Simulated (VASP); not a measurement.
# BaTe (F-43m) in VASP: single point with PBE

Aim: the single point of BaTe with PBE.

Program: VASP 6.6.1. These are calculated values, not measurements. Logs are shortened: lines on timing, memory, paths and dates and some standing lists are left out, and cuts for length are marked.

## (1) The cell of the first run

It takes space group F-43m (No. 216, cubic). Conventional cell: a = 7.185 Å, b = 7.185 Å, c = 7.185 Å, α = 90.00°, β = 90.00°, γ = 90.00°. Within 4.1 Å of Ba (site symmetry -43m) lie 4 Te at 3.11 Å. Te (site symmetry -43m) has 4 Ba at 3.11 Å within 4.1 Å.

## (2) Single point, PBE (Be replaced by Ba, lengths x 1.305, strained)

INCAR

```
SYSTEM = BaTe
ALGO = Normal
EDIFF = 1E-6
ENCUT = 500
GGA = PE
GGA_COMPAT = .FALSE.
ISIF = 2
ISMEAR = 0
LASPH = .TRUE.
LCHARG = .FALSE.
LREAL = .FALSE.
LWAVE = .FALSE.
NBANDS = 15
NELM = 120
PREC = Accurate
SIGMA = 0.1
```

KPOINTS

```
k-points
0
G
  4 4 4
  0 0 0
```

POSCAR

```
BaTe
1.0
    0.0000000000      3.5923931838      3.5923931838
    3.5923931838      0.0000000000      3.5923931838
    3.5923931838      3.5923931838      0.0000000000
Ba Te
1 1
Direct
    0.0000000000      0.0000000000      0.0000000000
    0.7500000000      0.7500000000      0.7500000000
```

Potentials or basis: VASP PAW PBE potentials, release 64 (Ba_sv, Te).

The run is started by

```sh
> cat potpaw_PBE.64/Ba_sv/POTCAR potpaw_PBE.64/Te/POTCAR > POTCAR
> mpirun -np 1 vasp_std > vasp.out
```

OUTCAR:

```text
SYSTEM = BaTe
   EDIFF = 1E-6
   ENCUT = 500
   GGA = PE
   ISIF = 2
   ISMEAR = 0
   LASPH = .TRUE.
   LREAL = .FALSE.
   NELM = 120
   PREC = Accurate

 ion  position               nearest neighbor table
   1  0.000  0.000  0.000-   2 3.11   2 3.11   2 3.11   2 3.11
   2  0.750  0.750  0.750-   1 3.11   1 3.11   1 3.11   1 3.11

  LATTYP: Found a face centered cubic cell.
 ALAT       =     7.1847863676

  Lattice vectors:

 A1 = (   0.0000000000,   3.5923931838,   3.5923931838)
 A2 = (   3.5923931838,   0.0000000000,   3.5923931838)
 A3 = (   3.5923931838,   3.5923931838,   0.0000000000)

Analysis of symmetry for initial positions (statically):
=====================================================================
 Subroutine PRICEL returns:
 Original cell was already a primitive cell.

 Routine SETGRP: Setting up the symmetry group for a
 face centered cubic supercell.

 Subroutine GETGRP returns: Found 24 space group operations
 (whereof 24 operations were pure point group operations)
 out of a pool of 48 trial point group operations.

The static configuration has the point symmetry T_d .

Analysis of symmetry for dynamics (positions and initial velocities):
=====================================================================
 Subroutine PRICEL returns:
 Original cell was already a primitive cell.

 Routine SETGRP: Setting up the symmetry group for a
 face centered cubic supercell.

 Subroutine GETGRP returns: Found 24 space group operations
 (whereof 24 operations were pure point group operations)
 out of a pool of 48 trial point group operations.

The dynamic configuration has the point symmetry T_d .

 Subroutine INISYM returns: Found 24 space group operations
 (whereof 24 operations are pure point group operations),
 and found     1 'primitive' translations

----------------------------------------------------------------------------------------

                                     Primitive cell

  volume of cell :      92.7217

  direct lattice vectors                    reciprocal lattice vectors
     0.000000000  3.592393184  3.592393184    -0.139182983  0.139182983  0.139182983
     3.592393184  0.000000000  3.592393184     0.139182983 -0.139182983  0.139182983
     3.592393184  3.592393184  0.000000000     0.139182983  0.139182983 -0.139182983

  length of vectors
     5.080411162  5.080411162  5.080411162     0.241071998  0.241071998  0.241071998

  position of ions in fractional coordinates (direct lattice)
     0.000000000  0.000000000  0.000000000
     0.750000000  0.750000000  0.750000000

  ion indices of the primitive-cell ions
   primitive index   ion index
                 1           1
                 2           2

----------------------------------------------------------------------------------------

 KPOINTS: k-points

Automatic generation of k-mesh.
 Grid dimensions read from file:
 generate k-points for:    4    4    4

 Generating k-lattice:

  Cartesian coordinates                     Fractional coordinates (reciprocal lattice)
    -0.034795746  0.034795746  0.034795746     0.250000000  0.000000000  0.000000000
     0.034795746 -0.034795746  0.034795746     0.000000000  0.250000000  0.000000000
     0.034795746  0.034795746 -0.034795746     0.000000000  0.000000000  0.250000000

  Length of vectors
     0.060268000  0.060268000  0.060268000

  Shift w.r.t. Gamma in fractional coordinates (k-lattice)
     0.000000000  0.000000000  0.000000000

 Subroutine IBZKPT returns following result:
 ===========================================

 Found      8 irreducible k-points:

 Following reciprocal coordinates:
            Coordinates               Weight
  0.000000  0.000000  0.000000      1.000000
  0.250000  0.000000  0.000000      8.000000
  0.500000  0.000000  0.000000      4.000000
  0.250000  0.250000  0.000000      6.000000
  0.500000  0.250000  0.000000     24.000000
 -0.250000  0.250000  0.000000     12.000000
  0.500000  0.500000  0.000000      3.000000
 -0.250000  0.500000  0.250000      6.000000
   k-points           NKPTS =      8   k-points in BZ     NKDIM =      8   number of bands    NBANDS=     15
   number of dos      NEDOS =    301   number of ions     NIONS =      2
   total plane-waves  NPLWV =  64000
   dimension x,y,z NGX =    40 NGY =   40 NGZ =   40
   dimension x,y,z NGXF=    80 NGYF=   80 NGZF=   80
   ions per type =               1   1
   NGX,Y,Z   is equivalent  to a cutoff of  13.09, 13.09, 13.09 a.u.
   NGXF,Y,Z  is equivalent  to a cutoff of  26.18, 26.18, 26.18 a.u.
 SYSTEM =  BaTe
   PREC   = accura    normal or accurate (medium, high low for compatibility)
   ISTART =      0    job   : 0-new  1-cont  2-samecut
   ICHARG =      2    charge: 1-file 2-atom 10-const
   ISPIN  =      1    spin polarized calculation?
   LNONCOLLINEAR =      F non collinear calculations
   LSORBIT =      F    spin-orbit coupling
   LASPH  =      T    aspherical Exc in radial PAW
   ENCUT  =  500.0 eV  36.75 Ry    6.06 a.u.   9.26  9.26  9.26*2*pi/ulx,y,z
   NELM   =    120;   NELMIN=  2; NELMDL= -5     # of ELM steps
   EDIFF  = 0.1E-05   stopping-criterion for ELM
   LREAL  =      F    real-space projection
   EDIFFG = 0.1E-04   stopping-criterion for IOM
   NSW    =      0    number of steps for IOM
   IBRION =     -1    ionic relax: 0-MD 1-quasi-New 2-CG
   NFREE  =      0    steps in history (QN), initial steepest desc. (CG)
   ISIF   =      2    stress and relaxation
   ISYM   =      2    0-nonsym 1-usesym 2-fastsym
   POTIM  = 0.5000    time-step for ionic-motion
   TEBEG  =    0.0;   TEEND  =   0.0 temperature during run
   PSTRESS=    0.0 pullay stress
   NELECT =      16.0000    total number of electrons
   NUPDOWN=      -1.0000    fix difference up-down
   EMIN   =  10.00;   EMAX   =-10.00  energy-range for DOS
   EFERMI =   0.00;   METHOD = LEGACY
   ISMEAR =     0;   SIGMA  =   0.10  broadening in eV -4-tet -1-fermi 0-gaus
   EFERMI_NEDOS =   21; number of points for ismear=-14 and -15
   IALGO  =     38    algorithm
   IMIX   =      4    mixing-type and parameters
     AMIX     =   0.40;   BMIX     =  1.00
     AMIX_MAG =   1.60;   BMIX_MAG =  1.00
  volume/ion in A,a.u.               =      46.36       312.86
  Fermi-wavevector in a.u.,A,eV,Ry     =   0.911425  1.722344 11.302300  0.830696
  Thomas-Fermi vector in A             =   2.035703
   LORBIT       =      0    0 simple, 1 ext, 2 COOP (PROOUT), +10 PAW based schemes
   GGA     = PE    functional components
   LHFCALC =     F    Hartree Fock is set to
   AEXX    =    0.0000 exact exchange contribution
   IVDW    =     0    specifies the selected vdW correction
   LEPSILON=     F    determine dielectric tensor
   LRPA    =     F    only Hartree local field effects (RPA)
 non-spin polarized calculation
 Gauss-broadening in eV      SIGMA  =   0.10
  energy-cutoff  :      500.00
  volume of cell :       92.72
 maximum number of plane-waves:      2397
 NGX is ok and might be reduce to    40

 number of electron      16.0000000 magnetization

 Free energy of the ion-electron system (eV)
  ---------------------------------------------------
  ext. energy  EPLUGINS =         0.00000000
  ---------------------------------------------------
  free energy    TOTEN  =        -7.48573538 eV

  energy without entropy =       -7.48573538  energy(sigma->0) =       -7.48573538

 E-fermi :   1.8881     XC(G=0):  -7.6407

 val. band max:        1.3869130223   @ k =  -0.2500   0.5000   0.2500
 cond. band min:       4.0457205249   @ k =  -0.2500   0.5000   0.2500
 fundamental gap:      2.6588075026
 Fermi energy:         1.8881384909

 k-point     1 :       0.0000    0.0000    0.0000
  band No.  band energies     occupation
      1     -24.9829      2.00000
      2     -10.2790      2.00000
      3     -10.2790      2.00000
      4     -10.2790      2.00000
      5      -7.8258      2.00000
      6       0.4781      2.00000
      7       0.4781      2.00000
      8       0.4781      2.00000
      9       4.2193      0.00000
     10       5.6042      0.00000
     11       5.6042      0.00000
     12       8.0626      0.00000
     13       8.0626      0.00000
     14       8.0626      0.00000
     15      10.8661      0.00000

 k-point     2 :       0.2500    0.0000    0.0000
  band No.  band energies     occupation
      1     -24.9750      2.00000
      2     -10.5953      2.00000
      3     -10.3013      2.00000
      4     -10.3013      2.00000
      5      -7.4334      2.00000
      6       0.3089      2.00000
      7       0.6521      2.00000
      8       0.6521      2.00000
      9       5.3809      0.00000
     10       5.3922      0.00000
     11       5.3922      0.00000
     12       7.6936      0.00000
     13       8.1319      0.00000
     14       8.6172      0.00000
     15       8.6172      0.00000

 k-point     3 :       0.5000    0.0000    0.0000
  band No.  band energies     occupation
      1     -24.9670      2.00000
      2     -10.8455      2.00000
      3     -10.3233      2.00000
      4     -10.3233      2.00000
      5      -7.1227      2.00000
      6       0.4316      2.00000
      7       0.8036      2.00000
      8       0.8036      2.00000
      9       5.5837      0.00000
     10       5.9467      0.00000
     11       5.9467      0.00000
     12       6.2918      0.00000
     13       7.0811      0.00000
     14       7.0811      0.00000
     15      10.0651      0.00000
[... 55 lines left out ...]
 k-point     7 :       0.5000    0.5000    0.0000
  band No.  band energies     occupation
      1     -24.9617      2.00000
      2     -10.9160      2.00000
      3     -10.3868      2.00000
      4     -10.3868      2.00000
      5      -6.8916      2.00000
      6      -0.1727      2.00000
      7       1.3722      2.00000
      8       1.3722      2.00000
      9       4.1023      0.00000
     10       5.5428      0.00000
     11       6.7696      0.00000
     12       6.7696      0.00000
     13       6.8088      0.00000
     14      10.1367      0.00000
     15      10.5141      0.00000

 k-point     8 :      -0.2500    0.5000    0.2500
  band No.  band energies     occupation
      1     -24.9617      2.00000
      2     -10.8862      2.00000
      3     -10.4262      2.00000
      4     -10.3892      2.00000
      5      -6.8777      2.00000
      6       0.4974      2.00000
      7       0.5465      2.00000
      8       1.3869      2.00000
      9       4.0457      0.00000
     10       5.2461      0.00000
     11       6.5022      0.00000
     12       6.9586      0.00000
     13       8.2566      0.00000
     14       9.8179      0.00000
     15      10.0906      0.00000

------------------------ aborting loop because EDIFF is reached ----------------------------------------

  FORCE on cell =-STRESS in cart. coord.  units (eV):
  Direction    XX          YY          ZZ          XY          YZ          ZX
  --------------------------------------------------------------------------------------
  -------------------------------------------------------------------------------------
  Total        4.9240361      4.9240361      4.9240361      0.0000000      0.0000000      0.0000000
  in kB       85.0844553     85.0844553     85.0844553      0.0000000      0.0000000      0.0000000
  external PRESSURE =      85.0844553 kB  Pullay stress =       0.0000000 kB

 VOLUME and BASIS-vectors are now :
 -----------------------------------------------------------------------------
  energy-cutoff  :      500.00
  volume of cell :       92.72
      direct lattice vectors                 reciprocal lattice vectors
     0.000000000  3.592393184  3.592393184    -0.139182983  0.139182983  0.139182983
     3.592393184  0.000000000  3.592393184     0.139182983 -0.139182983  0.139182983
     3.592393184  3.592393184  0.000000000     0.139182983  0.139182983 -0.139182983

 POSITION                                       TOTAL-FORCE (eV/Angst)
 -----------------------------------------------------------------------------------
      0.00000      0.00000      0.00000         0.000000      0.000000      0.000000
      5.38859      5.38859      5.38859        -0.000000     -0.000000     -0.000000
 -----------------------------------------------------------------------------------
    total drift:                               -0.000000     -0.000000     -0.000000

  FREE ENERGIE OF THE ION-ELECTRON SYSTEM (eV)
  ---------------------------------------------------
  free  energy   TOTEN  =        -7.4857353770 eV

  energy  without entropy=       -7.4857353770  energy(sigma->0) =       -7.48573538
```

It took 22 s on 1 thread of Intel Xeon Platinum 8259CL at 2.50GHz (Skylake/Cascade Lake), shared host; peak memory 0.23 GiB.

Results:

```yaml
Free_energy: -7.4857 eV
Pressure: 8.5 GPa
Band_gap_on_the_k_mesh: 2.66 eV
```

Caveat: the cell differs from its parent crystal (Be replaced by Ba, lengths x 1.305, strained); the cell stands under pressure; spin-orbit coupling is left out, which moves the levels of the heavy elements. A k mesh can miss the band edges.
